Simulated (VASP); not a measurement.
Here is a VASP 6.6.1 calculation.

Contents of INCAR:

```
SYSTEM = SiGe
PREC = Accurate
ENCUT = 520
EDIFF = 1E-6
ISMEAR = 0
SIGMA = 0.03
LREAL = .FALSE.
LASPH = .TRUE.
NELM = 60
ALGO = Normal
ISIF = 2
LWAVE = .FALSE.
LCHARG = .FALSE.
GGA = PS
NBANDS = 26
```

File KPOINTS:

```
regular mesh
0
G
  12 12 6
  0 0 0
```

The input POSCAR:

```
SiGe
1.0
    3.8654920470      0.0000000000      0.0000000000
   -1.9327460235      3.3476143109      0.0000000000
    0.0000000000      0.0000000000      6.3853843130
Si Ge
2 2
Direct
    0.6666666667      0.3333333333      0.8745463082
    0.3333333333      0.6666666667      0.3745463082
    0.6666666667      0.3333333333      0.4926925203
    0.3333333333      0.6666666667     -0.0073074797
```

Potentials or basis: VASP PAW PBE potentials, release 64 (Si, Ge_d).

Run with:

```sh
$ cat potpaw_PBE.64/Si/POTCAR potpaw_PBE.64/Ge_d/POTCAR > POTCAR
$ mpirun -np 1 vasp_std > vasp.out
```

Task: What does it give for the band gap on the k mesh?

Result: 0.29 eV (least direct gap 0.44 eV).

Task: Estimate the largest force.

Result: 0.599 eV/Å.

Task: What does it give for the pressure?

Result: 2.5 GPa.

Stress tensor (GPa, compression positive):
```
3.47 0.00 0.00
0.00 3.47 0.00
0.00 0.00 0.46
```

Caveat: the cell differs from its parent crystal (atoms shifted along a free coordinate); semilocal functionals underestimate gaps, and a narrow one can read as zero; the PAW data sets were made with another functional, which shifts forces and pressure a little. A k mesh can miss the band edges.

The PBEsol single point behind this (4 atoms in its input) took 2.3 min on one MPI rank of Intel Xeon Platinum 8259CL (Skylake/Cascade Lake). The host was shared, so the time is rough.
